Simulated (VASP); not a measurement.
The system is Ca3Mg.

```
Mg Ca
1.0
     0.00000    4.19500    4.19500
     4.19500    0.00000    4.19500
     4.19500    4.19500    0.00000
Mg Ca
1 3
Cartesian
  0.0000 0.0000 0.0000
  4.1950 4.1950 4.1950
  2.0975 2.0975 2.0975
  6.2925 6.2925 6.2925
```

```yaml
Program: VASP 6.6.1
Task: relaxation of cell and atoms
Functional: PBEsol
Potentials_or_basis: VASP PAW PBE potentials, release 64 (Mg, Ca_sv)
Cutoff: 600 eV
k_mesh: 4 × 4 × 4
Occupations: fermi-dirac, width 0.1 eV
Spin: no spin polarisation
```

At the start: pressure -1.1 GPa; volume 36.91 Å³/atom.

Question: Where does the relaxation end?

Answer: Over 3 steps the energy falls by 6.9 meV/atom and the volume is 34.91 Å³/atom (-5.4 %); space group Fm-3m (No. 225, to 0.1 Å) before and after.

The path:
| step | energy change (eV) | largest force (eV/Å) | pressure (GPa) | volume (Å³) |
| --- | --- | --- | --- | --- |
| 1 | 0.0000 | 0.0000 | -1.05 | 147.65 |
| 2 | -0.0237 | 0.0000 | -0.42 | 142.53 |
| 3 | -0.0276 | 0.0000 | -0.01 | 139.66 |

Final structure:
```yaml
crystal:
  lattice:
    - [0.00000, 4.11793, 4.11793]
    - [4.11793, 0.00000, 4.11793]
    - [4.11793, 4.11793, 0.00000]
  atoms:
    - { symbol: Mg, position: [0.00000, 0.00000, 0.00000] }
    - { symbol: Ca, position: [0.50000, 0.50000, 0.50000] }
    - { symbol: Ca, position: [0.25000, 0.25000, 0.25000] }
    - { symbol: Ca, position: [0.75000, 0.75000, 0.75000] }
```

Caveat: the PAW data sets were made with another functional, which shifts forces and pressure a little.

Cost: the PBEsol cell relaxation behind this (4 atoms in its input) needed 74 s on one MPI rank of Intel Xeon Platinum 8488C (Sapphire Rapids). Launch command: `mpirun -np 1 vasp_std > vasp.out`. The host was shared with other jobs, which can slow a run.
